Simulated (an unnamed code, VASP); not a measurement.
# AlAs: VASP beside the unnamed code

```xyz
2
Lattice="0.0000 2.8304 2.8304 2.8304 0.0000 2.8304 2.8304 2.8304 0.0000" Properties=species:S:1:pos:R:3 pbc="T T T"
As    4.2456    4.2456    4.2456
Al    0.0000    0.0000    0.0000
```

Alike in both runs: task single point; functional PBE; k mesh 8 × 8 × 8; occupations gaussian, width 0.021 eV; no spin polarisation.

```csv
,VASP,unnamed code
version,VASP 6.6.1,unnamed code
potentials or method,"VASP PAW PBE potentials, release 64 (As, Al)",unnamed-code PAW
plane-wave cutoff (eV),500,420
valence electrons in the cell,8,18
```

|  | VASP | unnamed code | unnamed code less VASP |
| --- | --- | --- | --- |
| gap on the k mesh at the Fermi level (eV) | 1.43 | 1.44 | +0.010 |
| least direct gap on the mesh (eV) | 2.06 | 2.05 | -0.007 |
| pressure (GPa) | 2.8 | 2.6 | -0.19 |

With one functional, cell and mesh, what is left measures potentials, basis and numerics. VASP's potentials hold 8 valence electrons a cell and the unnamed code's 18, so a difference there can come from the potentials and not from the codes.

How long it took:

- unnamed code: 3.3 s of wall time on 2 threads of an Intel Xeon at 2.5 GHz (Skylake/Cascade Lake), started by `dft run input.yaml --threads 2 --pin off --max-ram 5632MiB --backend cpu --events-out ev --progress --plain --runs-dir out`.

Each run was timed once on a shared host, so it is rough. A run may also have computed things that aren't shown. The unnamed code was a development build. These times show the scale of the cost.
